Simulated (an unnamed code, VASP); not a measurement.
## Two plane-wave programs on TaNbN2

The input INCAR:

```
SYSTEM = TaNbN2
PREC = Accurate
ENCUT = 600
EDIFF = 1E-7
ISMEAR = 0
SIGMA = 0.1
LREAL = .FALSE.
LASPH = .TRUE.
NELM = 150
ALGO = Normal
ISIF = 3
LWAVE = .FALSE.
LCHARG = .FALSE.
ISPIN = 2
MAGMOM = 0.72 0 0 0
LORBIT = 11
LMAXMIX = 4
GGA = PE
IBRION = 2
NSW = 100
EDIFFG = -0.01
KPAR = 4
```

KPOINTS

```
regular mesh
0
G
  12 12 8
  0 0 0
```

The input POSCAR:

```
TaNbN2
1.0
    3.6512995630      0.0000000000      0.0000000000
   -1.8256497815      3.1621181784      0.0000000000
    0.0000000000      0.0000000000      5.7013974228
Ta Nb N
1 1 2
Direct
    0.0000000000      0.0000000000      0.5000000000
    0.0000000000      0.0000000000      0.0000000000
    0.3333333333      0.6666666667      0.0000000000
    0.6666666667      0.3333333333      0.0000000000
```

Input for the unnamed code:

```yaml
crystal:
  lattice:
    - [3.651299563, 0.0, 0.0]
    - [-1.8256497815, 3.1621181784, 0.0]
    - [0.0, 0.0, 5.7013974228]
  atoms:
    - { symbol: Ta, position: [0.0, 0.0, 0.5], spin: 0.72 }
    - { symbol: Nb, position: [0.0, 0.0, 0.0] }
    - { symbol: "N", position: [0.3333333333, 0.6666666667, 0.0] }
    - { symbol: "N", position: [0.6666666667, 0.3333333333, 0.0] }
basis:
  ecutwfc: 420
kpoints:
  mp_grid: { grid: [12, 12, 8] }
hamiltonian:
  xc: pbe
scf:
  occupations: { method: gaussian, width: 0.1 }
output:
  forces: true
  stress: true
  eigenvalues: true
  populations: true
  write_density: true
  write_potential: true
  elf: true
  volumetric_format: npy
magnetization:
  spin_polarized: true
relax:
  adjacent_minimum: "off"
  f_tol: 0.01
  max_steps: 80
  cell: { stress_tol: 0.05 }
```

Alike in both runs: task relaxation of cell and atoms; functional PBE; k mesh 12 × 12 × 8; occupations gaussian, width 0.1 eV; collinear spin.

```csv
,VASP,unnamed code
version,VASP 6.6.1,unnamed code
potentials or method,"VASP PAW PBE potentials, release 64 (Ta_pv, Nb_sv, N)","scalar-relativistic, plane waves, PAW"
plane-wave cutoff (eV),600,420
valence electrons in the cell,34,36
```

The unnamed code gave:

| Property | Result |
| --- | --- |
| gap on the k mesh at the Fermi level, each at its own relaxed structure (eV) | none |
| net moment per atom (μB) | 0.24 |
| size of the moment on the site where the two differ most (μB) | 0.54 |
| relaxed volume (Å³/atom) | 16.51 |
| relaxed length of the cell vector where the two differ most in proportion (Å) | 3.653 |

Problem. Which values does VASP return?

Solution. gap on the k mesh at the Fermi level, each at its own relaxed structure (eV): none; net moment per atom (μB): 0.00; size of the moment on the site where the two differ most (μB): 0.00; relaxed volume (Å³/atom): 16.44; relaxed length of the cell vector where the two differ most in proportion (Å): 3.644.

The net moments are unlike, so the other rows may belong to different states. Site moments also hang on the region over which each program counts them. A gap of «none» marks a metal or a gap that the smearing closes. VASP's potentials hold 34 valence electrons a cell and the unnamed code's 36, so a difference there can come from the potentials and not from the codes.

Neither program's run includes spin-orbit coupling.

Run times:

|  | unnamed code | VASP |
| --- | --- | --- |
| wall time | 158 s | not given |
| run on | 1 thread | 4 cores (one MPI rank each) |
| processor | AMD EPYC (Zen 3) | virtual AMD Turin |
| launch command | `dft run input.yaml --threads 1 --pin off --max-ram 2560MiB --backend cpu --events-out ev --progress --plain --runs-dir out` | `mpirun -np 4 vasp_std > vasp.out` |

Each run was timed once on a shared host, so it is rough. The unnamed code's time covers its whole relaxation, of 4 steps. The unnamed code was a development build.
